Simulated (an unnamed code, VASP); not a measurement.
# Two plane-wave programs on Rb

```
Rb
1.0
    -3.58124    3.58124    1.93160
     3.58124   -3.58124    1.93160
     3.58124    3.58124   -1.93160
Rb
2
Direct
  0.62500 0.87500 0.75000
  0.37500 0.12500 0.25000
```

Change from the starting cell: volume scaled by 0.52, norm-conserving files.

Alike in both runs: task single point; functional PBE; k mesh 9 × 9 × 9; occupations fermi-dirac, width 0.08 eV; no spin polarisation.

|  | VASP | unnamed code |
| --- | --- | --- |
| version | VASP 6.6.1 | unnamed code |
| potentials or method | VASP PAW PBE potentials, release 64 (Rb_sv) | scalar-relativistic |
| plane-wave cutoff (eV) | 520 | 630 |
| valence electrons in the cell | 18 | 18 |

|  | VASP | unnamed code | unnamed code less VASP |
| --- | --- | --- | --- |
| pressure (GPa) | 5.2 | 5.2 | 0.00 |
| traceless stress, the component that is largest in VASP (GPa) | 0.16 | 0.16 | -0.001 |

How long it took:

- unnamed code: 10 s of wall time on 1 thread of an Arm Neoverse V1, started by `dft run input.yaml --threads 1 --pin off --max-ram 2048MiB --backend cpu --events-out ev --progress --plain --runs-dir out`.

Each run was timed once on a shared host, so it is rough. A time includes anything else that the run computed. The unnamed code was a development build.
